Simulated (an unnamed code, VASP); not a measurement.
**TiN in VASP and in the unnamed code**

```
Ti N
1.0
     0.00000    2.08630    2.08630
     2.08630    0.00000    2.08630
     2.08630    2.08630    0.00000
Ti N
1 1
Cartesian
  0.0000 0.0000 0.0000
  2.0863 2.0863 2.0863
```

Alike in both runs: functional LDA; k mesh 8 × 8 × 8; occupations gaussian, width 0.1 eV; no spin polarisation.

The unnamed code relaxed the structure, and its values are those at the end. VASP's run is a single point on that final structure, the one shown.

|  | VASP | unnamed code |
| --- | --- | --- |
| version | VASP 6.6.1 | unnamed code |
| potentials or method | VASP PAW LDA potentials, release 64 (Ti_sv, N), cutoff 520 eV | scalar-relativistic, plane waves, PAW |
| valence electrons in the cell | 17 | 17 |

|  | VASP | unnamed code | unnamed code less VASP |
| --- | --- | --- | --- |
| gap on the k mesh at the Fermi level (eV) | none | none | - |
| pressure (GPa) | 1.1 | 0.0 | -1.03 |

LDA's correlation is that of Perdew and Zunger in VASP and of Perdew and Wang (1992) in the unnamed code. A gap of «none» marks a metal or a gap that the smearing closes.

Cost of the runs:

|  | VASP | unnamed code |
| --- | --- | --- |
| wall time | not given | 0.72 s |
| run on | 1 core | 4 threads |
| processor | Intel Xeon Platinum 8559C (Emerald Rapids) | Intel Xeon 6975P-C (Granite Rapids) |
| launch command | `mpirun -np 1 vasp_std > vasp.out` | `dft run input.yaml --threads 4 --pin off --max-ram 10240MiB --backend cpu --events-out ev --progress --plain --runs-dir out` |

Each run was timed once on a shared host, so it is rough. The unnamed code's time covers its whole relaxation, of 4 steps. The unnamed code was a development build. These times show the scale of the cost.
